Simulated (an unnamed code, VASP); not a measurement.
## One calculation of Si16B, two programs

INCAR

```
SYSTEM = Si16B
ALGO = Normal
EDIFF = 1E-6
EDIFFG = -0.08
ENCUT = 520
GGA = PE
IBRION = 2
ISIF = 2
ISMEAR = -1
ISPIN = 2
KPAR = 2
LASPH = .True.
LCHARG = .False.
LORBIT = 11
LREAL = Auto
LWAVE = .False.
MAGMOM = 0 0 0 0 0 0 0 0 0 0 0 0 0 0 0 0 1
NELM = 150
NSW = 45
PREC = Accurate
SIGMA = 0.02
```

File KPOINTS:

```
k-points
0
Gamma
  2 2 2
  0 0 0
```

File POSCAR:

```
Si16B
1.0
    0.0000000000      5.4300000000      5.4300000000
    5.4300000000      0.0000000000      5.4300000000
    5.4300000000      5.4300000000      0.0000000000
Si B
16 1
Direct
    0.0000000000      0.0000000000      0.0000000000
    0.1250000000      0.1250000000      0.1250000000
    0.0000000000      0.0000000000      0.5000000000
    0.1250000000      0.1250000000      0.6250000000
    0.0000000000      0.5000000000      0.0000000000
    0.1250000000      0.6250000000      0.1250000000
    0.0000000000      0.5000000000      0.5000000000
    0.1250000000      0.6250000000      0.6250000000
    0.5000000000      0.0000000000      0.0000000000
    0.6250000000      0.1250000000      0.1250000000
    0.5000000000      0.0000000000      0.5000000000
    0.6250000000      0.1250000000      0.6250000000
    0.5000000000      0.5000000000      0.0000000000
    0.6250000000      0.6250000000      0.1250000000
    0.5000000000      0.5000000000      0.5000000000
    0.6250000000      0.6250000000      0.6250000000
    0.3705656000      0.3744662000      0.3740832000
```

Input for the unnamed code:

```yaml
accuracy: low
crystal:
  lattice:
    - [0.0, 5.43, 5.43]
    - [5.43, 0.0, 5.43]
    - [5.43, 5.43, 0.0]
  atoms:
    - { symbol: Si, position: [0.0, 0.0, 0.0] }
    - { symbol: Si, position: [0.125, 0.125, 0.125] }
    - { symbol: Si, position: [0.0, 0.0, 0.5] }
    - { symbol: Si, position: [0.125, 0.125, 0.625] }
    - { symbol: Si, position: [0.0, 0.5, 0.0] }
    - { symbol: Si, position: [0.125, 0.625, 0.125] }
    - { symbol: Si, position: [0.0, 0.5, 0.5] }
    - { symbol: Si, position: [0.125, 0.625, 0.625] }
    - { symbol: Si, position: [0.5, 0.0, 0.0] }
    - { symbol: Si, position: [0.625, 0.125, 0.125] }
    - { symbol: Si, position: [0.5, 0.0, 0.5] }
    - { symbol: Si, position: [0.625, 0.125, 0.625] }
    - { symbol: Si, position: [0.5, 0.5, 0.0] }
    - { symbol: Si, position: [0.625, 0.625, 0.125] }
    - { symbol: Si, position: [0.5, 0.5, 0.5] }
    - { symbol: Si, position: [0.625, 0.625, 0.625] }
    - { symbol: B, position: [0.3705656, 0.3744662, 0.3740832], spin: 1.0 }
magnetization:
  spin_polarized: true
basis:
  ecutwfc: 420.0
kpoints:
  mp_grid: { grid: [2, 2, 2] }
hamiltonian:
  xc: pbe
  pseudopotentials: { kind: paw, paw: { folder: soft_1 } }
scf:
  occupations: { method: fermi_dirac, width: 0.02 }
  lower_state_search: "off"
relax:
  f_tol: 0.08
  max_steps: 25
  adjacent_minimum: "off"
```

Alike in both runs: task relaxation of the atoms; functional PBE; k mesh 2 × 2 × 2; occupations fermi-dirac, width 0.02 eV; collinear spin.

|  | VASP | unnamed code |
| --- | --- | --- |
| version | VASP 6.6.1 | unnamed code |
| potentials or method | VASP PAW PBE potentials, release 64 (Si, B) | scalar-relativistic, plane waves, PAW |
| plane-wave cutoff (eV) | 520 | 420 |
| valence electrons in the cell | 67 | 67 |

```tsv
	VASP	unnamed code	unnamed code less VASP
net moment per atom (μB)	0.00	0.00	0.000
```

The unnamed code's warnings: filled band counts differ across k points, seeded moment not kept.

The k mesh is coarse, so the values compare programs but aren't converged.

How long it took:

- unnamed code: 53 s of wall time on 1 thread of an AMD EPYC (Zen 3), started by `dft run input.yaml --threads 1 --pin off --max-ram 3072MiB --backend cpu --events-out ev --progress --plain --runs-dir out`.

Each run was timed once on a host shared with other jobs, which can slow it. The unnamed code's time covers its whole relaxation, of 3 steps. The unnamed code was a development build. These times show the scale of the cost.
